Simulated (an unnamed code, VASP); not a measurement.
BaZnSbF in VASP and in the unnamed code

INCAR

```
SYSTEM = BaZnSbF
PREC = Accurate
ENCUT = 520
EDIFF = 1E-6
ISMEAR = 0
SIGMA = 0.1
LREAL = .False.
LASPH = .True.
NELM = 60
ALGO = Normal
ISIF = 2
LWAVE = .False.
LCHARG = .True.
GGA = PE
LELF = .True.
LVHAR = .True.
NBANDS = 44
```

Contents of KPOINTS:

```
regular mesh
0
Gamma
  8 8 4
  0 0 0
```

Contents of POSCAR:

```
BaZnSbF
1.0
    4.2922839015      0.0000000000      0.0000000000
    0.0000000000      4.2922839015      0.0000000000
    0.0000000000      0.0000000000      9.7504533719
Ba Zn Sb F
2 2 2 2
Direct
    0.0000000000      0.5000000000      0.3334727227
    0.5000000000      0.0000000000      0.6665272773
    0.5000000000      0.5000000000      0.0000000000
    0.0000000000      0.0000000000      0.0000000000
    0.5000000000      0.0000000000      0.1769213353
    0.0000000000      0.5000000000      0.8230786647
    0.5000000000      0.5000000000      0.5000000000
    0.0000000000      0.0000000000      0.5000000000
```

Input for the unnamed code:

```yaml
crystal:
  lattice:
    - [4.2922839015, 0.0, 0.0]
    - [0.0, 4.2922839015, 0.0]
    - [0.0, 0.0, 9.7504533719]
  atoms:
    - { symbol: Ba, position: [0.0, 0.5, 0.3334727227] }
    - { symbol: Ba, position: [0.5, 0.0, 0.6665272773] }
    - { symbol: Zn, position: [0.5, 0.5, 0.0] }
    - { symbol: Zn, position: [0.0, 0.0, 0.0] }
    - { symbol: Sb, position: [0.5, 0.0, 0.1769213353] }
    - { symbol: Sb, position: [0.0, 0.5, 0.8230786647] }
    - { symbol: F, position: [0.5, 0.5, 0.5] }
    - { symbol: F, position: [0.0, 0.0, 0.5] }
basis:
  ecutwfc: 420
kpoints:
  mp_grid: { grid: [8, 8, 4] }
hamiltonian:
  xc: pbe
scf:
  occupations: { method: gaussian, width: 0.1 }
output:
  forces: true
  stress: true
  eigenvalues: true
  populations: true
```

Alike in both runs: task single point; functional PBE; k mesh 8 × 8 × 4; occupations gaussian, width 0.1 eV; no spin polarisation.

```csv
,VASP,unnamed code
version,VASP 6.6.1,unnamed code
potentials or method,"VASP PAW PBE potentials, release 64 (Ba_sv, Zn, Sb, F)","scalar-relativistic, plane waves, PAW"
plane-wave cutoff (eV),520,420
valence electrons in the cell,68,88
```

VASP gave:

* gap on the k mesh at the Fermi level (eV): none
* pressure (GPa): 4.9
* traceless stress, the component that is largest in VASP (GPa): -2.69
* rms of the force components (eV/Å): 0.385

**Question.** What did the unnamed code give for the same quantities?

**Answer.** gap on the k mesh at the Fermi level (eV): none; pressure (GPa): 4.1; traceless stress, the component that is largest in VASP (GPa): -2.68; rms of the force components (eV/Å): 0.401.

Atom by atom the forces differ by 0.025 eV/Å (rms over components). A gap of «none» marks a metal or a gap that the smearing closes. VASP's potentials hold 68 valence electrons a cell and the unnamed code's 88, so a difference there can come from the potentials and not from the codes.

Spin-orbit coupling is off throughout.

Run times:

|  | VASP | unnamed code |
| --- | --- | --- |
| wall time | not given | 47 s |
| run on | 1 core | 1 thread |
| processor | Intel Xeon Platinum 8259CL (Skylake/Cascade Lake) | Intel Xeon at 2.7 GHz |
| launch command | `mpirun -np 1 vasp_std > vasp.out` | `dft run input.yaml --threads 1 --pin off --max-ram 2560MiB --backend cpu --events-out ev --progress --plain --runs-dir out` |

Each time is that of a single run on a shared host, so it is rough. A time includes anything else that the run computed. The unnamed code was a development build.
